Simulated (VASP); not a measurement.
# C (Fd-3m) in VASP: a series of runs

The runs below take C through elastic constants, with r2SCAN.

Everything below comes from runs of VASP 6.6.1. Logs are shortened: lines on timing, memory, paths and dates and some standing lists are left out, and cuts for length are marked.

### Step 1. The cell of the first run

It takes space group Fd-3m (No. 227, cubic). Conventional cell: a = 3.542 Å, b = 3.542 Å, c = 3.542 Å, α = 90.00°, β = 90.00°, γ = 90.00°. C (site symmetry -43m) has 4 C at 1.53 Å within 2.0 Å.

### Step 2. Elastic constants, r2SCAN

Contents of INCAR:

```
PREC     = Accurate       # precision mode
ENCUT    = 600            # plane-wave cutoff, eV
EDIFF    = 1E-8           # SCF threshold, eV
ISMEAR   = 0              # smearing method
SIGMA    = 0.01           # smearing width, eV
LREAL    = F              # projectors in reciprocal space
LASPH    = T              # aspherical terms in the spheres
NELM     = 60             # most SCF steps
ALGO     = Normal         # electronic algorithm
ISIF     = 3              # what is computed and relaxed
LWAVE    = F              # write WAVECAR
LCHARG   = F              # write CHGCAR
METAGGA  = R2SCAN         # meta-GGA
LMIXTAU  = T            
IBRION   = 6              # ionic algorithm
NFREE    = 2            
POTIM    = 0.015          # step
NSW      = 1              # ionic steps
```

Contents of KPOINTS:

```
Automatic mesh
0
Gamma
  12 12 12
```

Contents of POSCAR:

```
C
1.0
    0.0000000000      1.7711992739      1.7711992739
    1.7711992739      0.0000000000      1.7711992739
    1.7711992739      1.7711992739      0.0000000000
C
2
Direct
    0.5000000000      0.5000000000      0.5000000000
    0.7500000000      0.7500000000      0.7500000000
```

Potentials or basis: VASP PAW PBE potentials, release 64 (C).

Run with:

```console
cat potpaw_PBE.64/C/POTCAR > POTCAR
mpirun -np 1 vasp_std > vasp.out
```

OUTCAR:

```text
PREC = Accurate
   ENCUT = 600
   EDIFF = 1E-8
   ISMEAR = 0
   LREAL = F
   LASPH = T
   NELM = 60
   ISIF = 3
   METAGGA = R2SCAN
   IBRION = 6
   NFREE = 2
   POTIM = 0.015
   NSW = 1

 ion  position               nearest neighbor table
   1  0.500  0.500  0.500-   2 1.53   2 1.53   2 1.53   2 1.53
   2  0.750  0.750  0.750-   1 1.53   1 1.53   1 1.53   1 1.53

  LATTYP: Found a face centered cubic cell.
 ALAT       =     3.5423985478

  Lattice vectors:

 A1 = (   0.0000000000,   1.7711992739,   1.7711992739)
 A2 = (   1.7711992739,   0.0000000000,   1.7711992739)
 A3 = (   1.7711992739,   1.7711992739,   0.0000000000)

Analysis of symmetry for initial positions (statically):
=====================================================================
 Subroutine PRICEL returns:
 Original cell was already a primitive cell.

 Routine SETGRP: Setting up the symmetry group for a
 face centered cubic supercell.

 Subroutine GETGRP returns: Found 48 space group operations
 (whereof 24 operations were pure point group operations)
 out of a pool of 48 trial point group operations.

The static configuration has the point symmetry T_d .
 The point group associated with its full space group is O_h .

Analysis of symmetry for dynamics (positions and initial velocities):
=====================================================================
 Subroutine PRICEL returns:
 Original cell was already a primitive cell.

 Routine SETGRP: Setting up the symmetry group for a
 face centered cubic supercell.

 Subroutine GETGRP returns: Found 48 space group operations
 (whereof 24 operations were pure point group operations)
 out of a pool of 48 trial point group operations.

The dynamic configuration has the point symmetry T_d .
 The point group associated with its full space group is O_h .

 Subroutine INISYM returns: Found 48 space group operations
 (whereof 24 operations are pure point group operations),
 and found     1 'primitive' translations

----------------------------------------------------------------------------------------

                                     Primitive cell

  volume of cell :      11.1130

  direct lattice vectors                    reciprocal lattice vectors
     0.000000000  1.771199274  1.771199274    -0.282294605  0.282294605  0.282294605
     1.771199274  0.000000000  1.771199274     0.282294605 -0.282294605  0.282294605
     1.771199274  1.771199274  0.000000000     0.282294605  0.282294605 -0.282294605

  length of vectors
     2.504854035  2.504854035  2.504854035     0.488948599  0.488948599  0.488948599

  position of ions in fractional coordinates (direct lattice)
     0.500000000  0.500000000  0.500000000
     0.750000000  0.750000000  0.750000000

  ion indices of the primitive-cell ions
   primitive index   ion index
                 1           1
                 2           2

----------------------------------------------------------------------------------------

 KPOINTS: Automatic mesh

Automatic generation of k-mesh.
 Grid dimensions read from file:
 generate k-points for:   12   12   12

 Generating k-lattice:

  Cartesian coordinates                     Fractional coordinates (reciprocal lattice)
    -0.023524550  0.023524550  0.023524550     0.083333333  0.000000000  0.000000000
     0.023524550 -0.023524550  0.023524550     0.000000000  0.083333333  0.000000000
     0.023524550  0.023524550 -0.023524550     0.000000000  0.000000000  0.083333333

  Length of vectors
     0.040745717  0.040745717  0.040745717

  Shift w.r.t. Gamma in fractional coordinates (k-lattice)
     0.000000000  0.000000000  0.000000000

 Subroutine IBZKPT returns following result:
 ===========================================

 Found     72 irreducible k-points:

 Following reciprocal coordinates:
            Coordinates               Weight
  0.000000  0.000000  0.000000      1.000000
  0.083333  0.000000  0.000000      8.000000
  0.166667  0.000000  0.000000      8.000000
  0.250000  0.000000  0.000000      8.000000
  0.333333  0.000000  0.000000      8.000000
  0.416667  0.000000  0.000000      8.000000
[... 16 lines left out ...]
  0.500000  0.166667  0.000000     24.000000
 -0.416667  0.166667  0.000000     24.000000
[... 41 lines left out ...]
  Fermi-wavevector in a.u.,A,eV,Ry     =   1.467216  2.772636 29.289574  2.152723
  Thomas-Fermi vector in A             =   2.582860
   LORBIT       =      0    0 simple, 1 ext, 2 COOP (PROOUT), +10 PAW based schemes
   METAGGA = R2SCAN    functional components
   LHFCALC =     F    Hartree Fock is set to
   AEXX    =    0.0000 exact exchange contribution
   IVDW    =     0    specifies the selected vdW correction
   LEPSILON=     F    determine dielectric tensor
   LRPA    =     F    only Hartree local field effects (RPA)
 finite differences with symmetry
 non-spin polarized calculation
 Gauss-broadening in eV      SIGMA  =   0.01
  energy-cutoff  :      600.00
  volume of cell :       11.11
 maximum number of plane-waves:       388
   NGX =  9   NGY =  9   NGZ =  9

--------------------------------------- Ionic step        1  -------------------------------------------

 number of electron       7.9999999 magnetization

 Free energy of the ion-electron system (eV)
  ---------------------------------------------------
  ext. energy  EPLUGINS =         0.00000000
  ---------------------------------------------------
  free energy    TOTEN  =       -19.65903087 eV

  energy without entropy =      -19.65903087  energy(sigma->0) =      -19.65903087

------------------------ aborting loop because EDIFF is reached ----------------------------------------

  FORCE on cell =-STRESS in cart. coord.  units (eV):
  Direction    XX          YY          ZZ          XY          YZ          ZX
  --------------------------------------------------------------------------------------
  -------------------------------------------------------------------------------------
  Total        0.5123608      0.5123608      0.5123608     -0.0000000     -0.0000000      0.0000000
  in kB       73.8676410     73.8676410     73.8676410     -0.0000000     -0.0000000      0.0000000
  external PRESSURE =      73.8676410 kB  Pullay stress =       0.0000000 kB
[... 89 lines left out ...]
  FREE ENERGIE OF THE ION-ELECTRON SYSTEM (eV)
  ---------------------------------------------------
  free  energy   TOTEN  =       -19.6422864875 eV

  energy  without entropy=      -19.6422864875  energy(sigma->0) =      -19.64228649

 E-fermi :   9.9444     XC(G=0): -14.2889

 val. band max:        9.8742990102   @ k =   0.0000   0.0000   0.0000
 cond. band min:      14.0309043202   @ k =   0.3333   0.0000   0.3333
 fundamental gap:      4.1566053100
 Fermi energy:         9.9443529161

 k-point     1 :       0.0000    0.0000    0.0000
  band No.  band energies     occupation
      1     -12.9791      2.00000
      2       9.6342      2.00000
      3       9.8743      2.00000
      4       9.8743      2.00000
      5      15.5808      0.00000
      6      15.5808      0.00000
      7      15.7807      0.00000
      8      23.7432      0.00000
[... 243 lines left out ...]
 k-point    24 :      -0.4167    0.1667    0.0000
  band No.  band energies     occupation
      1      -6.5331      2.00000
      2      -3.4931      2.00000
      3       3.7916      2.00000
      4       6.1197      2.00000
      5      17.9366      0.00000
      6      20.6187      0.00000
      7      21.4273      0.00000
      8      26.2994      0.00000

 [... further k-points ...]

[... ionic steps 4 to 12 ...]

--------------------------------------- Ionic step       13  -------------------------------------------

 number of electron       7.9999999 magnetization

------------------------ aborting loop because EDIFF is reached ----------------------------------------
[... 67 lines left out ...]
--------------------------------------- Ionic step       15  -------------------------------------------

 number of electron       7.9999999 magnetization

 Free energy of the ion-electron system (eV)
  ---------------------------------------------------
  ext. energy  EPLUGINS =         0.00000000
  ---------------------------------------------------
  free energy    TOTEN  =       -19.65452581 eV

  energy without entropy =      -19.65452581  energy(sigma->0) =      -19.65452581

 E-fermi :  10.4280     XC(G=0): -14.3706

 val. band max:       10.2599067659   @ k =   0.0000   0.0000   0.0000
 cond. band min:      14.3987454172   @ k =   0.3333   0.3333   0.0000
 fundamental gap:      4.1388386512
 Fermi energy:        10.4279632826

 k-point     1 :       0.0000    0.0000    0.0000
  band No.  band energies     occupation
      1     -12.9696      2.00000
      2       9.7644      2.00000
      3      10.0156      2.00000
      4      10.2599      2.00000
      5      15.6908      0.00000
      6      15.8999      0.00000
      7      16.1203      0.00000
      8      24.3244      0.00000
[... 282 lines left out ...]
  FREE ENERGIE OF THE ION-ELECTRON SYSTEM (eV)
  ---------------------------------------------------
  free  energy   TOTEN  =       -19.6545258103 eV

  energy  without entropy=      -19.6545258103  energy(sigma->0) =      -19.65452581

 INTERNAL STRAIN TENSORS FROM STRAINED CELLS
 ============================================

 INTERNAL STRAIN TENSOR FOR ION    1 for displacements in x,y,z  (eV/Angst):
          X           Y           Z          XY          YZ          ZX
  --------------------------------------------------------------------------------
  x     0.00000    -0.00000     0.00000     0.00000     3.32818     0.00000
  y     0.00000    -0.00000     0.00000    -0.00000     0.00000     3.32817
  z     0.00000    -0.00000    -0.00000     3.32911     0.00000     0.00000

 INTERNAL STRAIN TENSORS FROM DISPLACED ATOMS
 ============================================

 INTERNAL STRAIN TENSOR FOR ION    1 for displacements in x,y,z  (eV/Angst):
          X           Y           Z          XY          YZ          ZX
  --------------------------------------------------------------------------------
  x     0.00000     0.00000     0.00000     0.00000     3.32751     0.00000
  y     0.00000     0.00000     0.00000     0.00000     0.00000     3.32751
  z     0.00000     0.00000     0.00000     3.32751     0.00000     0.00000

 INTERNAL STRAIN TENSOR FOR ION    2 for displacements in x,y,z  (eV/Angst):
          X           Y           Z          XY          YZ          ZX
  --------------------------------------------------------------------------------
  x     0.00000     0.00000     0.00000     0.00000    -3.32751     0.00000
  y     0.00000     0.00000     0.00000     0.00000     0.00000    -3.32751
  z     0.00000     0.00000     0.00000    -3.32751     0.00000     0.00000

 Eigenvectors and eigenvalues of the dynamical matrix
 ----------------------------------------------------

   1 f  =   40.365302 THz   253.622671 2PiTHz 1346.441535 cm-1   166.937399 meV
             X         Y         Z           dx          dy          dz
      1.771199  1.771199  1.771199     0.000000   -0.707107    0.000000
      2.656799  2.656799  2.656799     0.000000    0.707107    0.000000
[... 21 lines left out ...]
   6 f  =    0.000000 THz     0.000000 2PiTHz    0.000000 cm-1     0.000000 meV
             X         Y         Z           dx          dy          dz
      1.771199  1.771199  1.771199     0.000000    0.000000    0.707107
      2.656799  2.656799  2.656799     0.000000    0.000000    0.707107

--------------------------------------------------------------------------------------------------------

 ELASTIC MODULI CONTR FROM IONIC RELAXATION (kBar)
 Direction    XX          YY          ZZ          XY          YZ          ZX
 --------------------------------------------------------------------------------
 XX           0.0000      0.0000      0.0000      0.0000      0.0000      0.0000
 YY           0.0000      0.0000      0.0000      0.0000      0.0000      0.0000
 ZZ           0.0000      0.0000      0.0000      0.0000      0.0000      0.0000
 XY           0.0000      0.0000      0.0000    -39.8706      0.0000      0.0000
 YZ           0.0000      0.0000      0.0000      0.0000    -39.8706      0.0000
 ZX           0.0000      0.0000      0.0000      0.0000      0.0000    -39.8706
 --------------------------------------------------------------------------------

 TOTAL ELASTIC MODULI (kBar)
 Direction    XX          YY          ZZ          XY          YZ          ZX
 --------------------------------------------------------------------------------
 XX       11393.7433   1332.4332   1332.4332      0.0000      0.0000     -0.0000
 YY        1332.4332  11393.7433   1332.4332     -0.0000      0.0000      0.0000
 ZZ        1332.4332   1332.4332  11393.7433      0.0000     -0.0000      0.0000
 XY           0.0000     -0.0000      0.0000   6101.4869      0.0000      0.0000
 YZ           0.0000      0.0000     -0.0000      0.0000   6101.4869      0.0000
 ZX          -0.0000      0.0000      0.0000      0.0000      0.0000   6101.4869
 --------------------------------------------------------------------------------
```

Run time: 11 min. Hardware: 1 thread of Intel Xeon 6975P-C (Granite Rapids), shared host; peak memory 0.19 GiB.

Results:

```yaml
Elastic_constants_C11_C12_C44: 1147, 141, 610 GPa
Voigt_bulk_modulus: 476 GPa
Highest_phonon_frequency_at_Γ: 1346 cm⁻¹
```

Phonon frequencies in cm⁻¹ (negative: imaginary):
| q point | frequencies |
| --- | --- |
| (0.000, 0.000, 0.000) | 0 0 0 1346 1346 1346 |

Elastic tensor in Voigt notation (GPa, in the Cartesian axes of the cell as first typed):
```
1147  141  141    0    0    0
 141 1147  141    0    0    0
 141  141 1147    0    0    0
   0    0    0  610    0    0
   0    0    0    0  610    0
   0    0    0    0    0  610
```

Clamped-ion elastic tensor (GPa):
```
1147  141  141    0    0    0
 141 1147  141    0    0    0
 141  141 1147    0    0    0
   0    0    0  614    0    0
   0    0    0    0  614    0
   0    0    0    0    0  614
```

Note on the elastic constants: the cell is under a pressure of 7.4 GPa, the mean of the first three numbers on OUTCAR's first "in kB" line. By convention, VASP's IBRION = 6 tables give the curvature of the energy in logarithmic strain, while the moduli and stability follow from the slopes of stress against strain. In a stressed cell the two differ by the pressure in the nine constants of the upper-left block (C11, C12, …, C33). So 7.4 GPa was added to those nine, and the others, such as C44, are unchanged. That makes C11 1147 GPa in place of 1139, and the Voigt bulk modulus 476 GPa in place of 469. The table in the OUTCAR excerpt is as VASP printed it.

Caveat: the cell is under stress, which shifts elastic constants; the PAW data sets were made with another functional, which shifts forces and pressure a little.

### Step 3. Elastic constants, r2SCAN

This run uses another cell than the first one, of 5.63 Å³/atom.

Contents of INCAR:

```
SYSTEM = C
PREC = Accurate ; ENCUT = 600
EDIFF = 1E-8 ; ISMEAR = 0
SIGMA = 0.01 ; LREAL = .FALSE.
LASPH = .TRUE. ; NELM = 60
ALGO = Normal ; ISIF = 3
LWAVE = .FALSE. ; LCHARG = .FALSE.
METAGGA = R2SCAN ; LMIXTAU = .TRUE.
IBRION = 6 ; NFREE = 2
POTIM = 0.015 ; NSW = 1
```

Contents of KPOINTS:

```
Automatic mesh
0
G
  12 12 12
  0 0 0
```

Contents of POSCAR:

```
C
1.0
    0.0000000000      1.7788378178      1.7788378178
    1.7788378178      0.0000000000      1.7788378178
    1.7788378178      1.7788378178      0.0000000000
C
2
Direct
    0.5000000000      0.5000000000      0.5000000000
    0.7500000000      0.7500000000      0.7500000000
```

Potentials or basis: VASP PAW PBE potentials, release 64 (C).

Run with:

```console
cat potpaw_PBE.64/C/POTCAR > POTCAR
mpirun -np 1 vasp_std > vasp.out
```

It took 15 min on 1 thread of Intel Xeon Platinum 8488C (Sapphire Rapids), shared host; peak memory 0.2 GiB.

It converged, with:

```yaml
Elastic_constants_C11_C12_C44: 1115, 124, 592 GPa
Voigt_bulk_modulus: 454 GPa
Highest_phonon_frequency_at_Γ: 1330 cm⁻¹
```

Phonon frequencies in cm⁻¹ (negative: imaginary):
```
              q point           frequencies
(0.000, 0.000, 0.000)  0 0 0 1330 1330 1330
```

Elastic tensor in Voigt notation (GPa, in the Cartesian axes of the cell as first typed):
```
1115  124  124    0    0    0
 124 1115  124    0    0    0
 124  124 1115    0    0    0
   0    0    0  592    0    0
   0    0    0    0  592    0
   0    0    0    0    0  592
```

Clamped-ion elastic tensor (GPa):
```
1115  124  124    0    0    0
 124 1115  124    0    0    0
 124  124 1115    0    0    0
   0    0    0  595    0    0
   0    0    0    0  595    0
   0    0    0    0    0  595
```

Note on the elastic constants: here the cell is under a pressure of 1.3 GPa, so 1.3 GPa was added to the nine constants of the upper-left block (C11, C12, …, C33). That makes C11 1115 GPa in place of 1114, and the Voigt bulk modulus 454 GPa in place of 453.

Caveat: the cell is under stress, which shifts elastic constants; the PAW data sets were made with another functional, which shifts forces and pressure a little.

### Step 4. Elastic constants, r2SCAN

This run uses another cell than the first one, of 5.52 Å³/atom.

Contents of INCAR:

```
  ALGO = Normal
  EDIFF = 1E-8
  ENCUT = 600
  IBRION = 6
  ISIF = 3
  ISMEAR = 0
  LASPH = T
  LCHARG = F
  LMIXTAU = T
  LREAL = F
  LWAVE = F
  METAGGA = R2SCAN
  NBANDS = 11
  NELM = 60
  NFREE = 2
  NSW = 1
  POTIM = 0.015
  PREC = Accurate
  SIGMA = 0.01
```

Contents of KPOINTS:

```
k-points
0
Gamma
  12 12 12
```

Contents of POSCAR:

```
C
1.0
    0.0000000000      1.7675122453      1.7675122453
    1.7675122453      0.0000000000      1.7675122453
    1.7675122453      1.7675122453      0.0000000000
C
2
Direct
    0.5000000000      0.5000000000      0.5000000000
    0.7500000000      0.7500000000      0.7500000000
```

Run with:

```console
cat potpaw_PBE.64/C/POTCAR > POTCAR
mpirun -np 1 vasp_std > vasp.out
```

It took 27 min on 1 thread of Intel Xeon Platinum 8488C (Sapphire Rapids), shared host; peak memory 0.23 GiB.

It converged, with:

* Elastic constants C11, C12, C44: 1162, 149, 619 GPa
* Voigt bulk modulus: 487 GPa
* Highest phonon frequency at Γ: 1355 cm⁻¹

Phonon frequencies in cm⁻¹ (negative: imaginary):
| q point | frequencies |
| --- | --- |
| (0.000, 0.000, 0.000) | 0 0 0 1355 1355 1355 |

Elastic tensor in Voigt notation (GPa, in the Cartesian axes of the cell as first typed):
```
1162  149  149    0    0    0
 149 1162  149    0    0    0
 149  149 1162    0    0    0
   0    0    0  619    0    0
   0    0    0    0  619    0
   0    0    0    0    0  619
```

Clamped-ion elastic tensor (GPa):
```
1162  149  149    0    0    0
 149 1162  149    0    0    0
 149  149 1162    0    0    0
   0    0    0  624    0    0
   0    0    0    0  624    0
   0    0    0    0    0  624
```

Note on the elastic constants: here the cell is under a pressure of 10.4 GPa, so 10.4 GPa was added to the nine constants of the upper-left block (C11, C12, …, C33). That makes C11 1162 GPa in place of 1152, and the Voigt bulk modulus 487 GPa in place of 476.

Caveat: the cell is under stress, which shifts elastic constants; the PAW data sets were made with another functional, which shifts forces and pressure a little.
